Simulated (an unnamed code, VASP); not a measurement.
P in VASP and in the unnamed code

File POSCAR:

```
P
1.0
   -1.6915100431      2.5151650373      1.7845863704
    1.6915100431     -2.5151650373      1.7845863704
    1.6915100431      2.5151650373     -1.7845863704
P
2
Direct
    0.8033091100      0.0533091100      0.7500000000
    0.1966908900      0.9466908900      0.2500000000
```

Contents of INCAR.step1:

```
  PREC = Accurate
  ENCUT = 520
  ISMEAR = 0
  SIGMA = 0.15
  LREAL = False
  LASPH = True
  NELM = 80
  NBANDS = 12
  GGA = PE
  ALGO = Normal
  EDIFF = 1E-4
  LWAVE = True
  LCHARG = False
```

Contents of INCAR.step2:

```
  PREC = Accurate
  ENCUT = 520
  EDIFF = 1E-6
  ISMEAR = 0
  SIGMA = 0.15
  LREAL = False
  LASPH = True
  NELM = 80
  ALGO = Normal
  ISIF = 2
  LWAVE = False
  LCHARG = False
  METAGGA = R2SCAN
  LMIXTAU = True
  NBANDS = 12
  ISTART = 1
```

File KPOINTS:

```
Automatic mesh
0
Gamma
  18 18 18
```

Input for the unnamed code:

```yaml
crystal:
  lattice:
    - [-1.6915100431, 2.5151650373, 1.7845863704]
    - [1.6915100431, -2.5151650373, 1.7845863704]
    - [1.6915100431, 2.5151650373, -1.7845863704]
  atoms:
    - { symbol: P, position: [0.80330911, 0.05330911, 0.75] }
    - { symbol: P, position: [0.19669089, 0.94669089, 0.25] }
basis:
  ecutwfc: 500
kpoints:
  mp_grid: { grid: [18, 18, 18] }
hamiltonian:
  xc: r2scan
scf:
  occupations: { method: gaussian, width: 0.15 }
output:
  forces: true
  stress: true
  eigenvalues: true
```

Change from the starting cell: strain +0.000 along x and y, -0.040 along z, atoms carried along.

Alike in both runs: task single point; functional r2SCAN; k mesh 18 × 18 × 18; occupations gaussian, width 0.15 eV; no spin polarisation.

```csv
,VASP,unnamed code
version,VASP 6.6.1,unnamed code
potentials or method,"VASP PAW PBE potentials, release 64 (P)","scalar-relativistic, plane waves, PAW"
plane-wave cutoff (eV),520,500
valence electrons in the cell,10,10
```

```tsv
	VASP	unnamed code	unnamed code less VASP
gap on the k mesh at the Fermi level (eV)	none	none	-
pressure (GPa)	5.2	5.8	+0.67
traceless stress, the component that is largest in VASP (GPa)	-5.17	-5.56	-0.382
rms of the force components (eV/Å)	0.359	0.422	+0.0636
```

VASP's potentials were made for PBE, not for r2SCAN. Atom by atom the forces differ by 0.064 eV/Å (rms over components). A gap of «none» marks a metal or a gap that the smearing closes.

How long it took:

|  | VASP | unnamed code |
| --- | --- | --- |
| wall time | not given | 41 s |
| run on | 1 core | 1 thread |
| processor | Intel Xeon 6975P-C (Granite Rapids) | AMD EPYC (Zen 3) |
| launch command | `mpirun -np 1 vasp_std > vasp.out` | `dft run input.yaml --threads 1 --pin off --max-ram 2560MiB --backend cpu --events-out ev --progress --plain --runs-dir out` |

Each run was timed once on a host shared with other jobs, which can slow it. A time includes anything else that the run computed. The unnamed code was a development build.
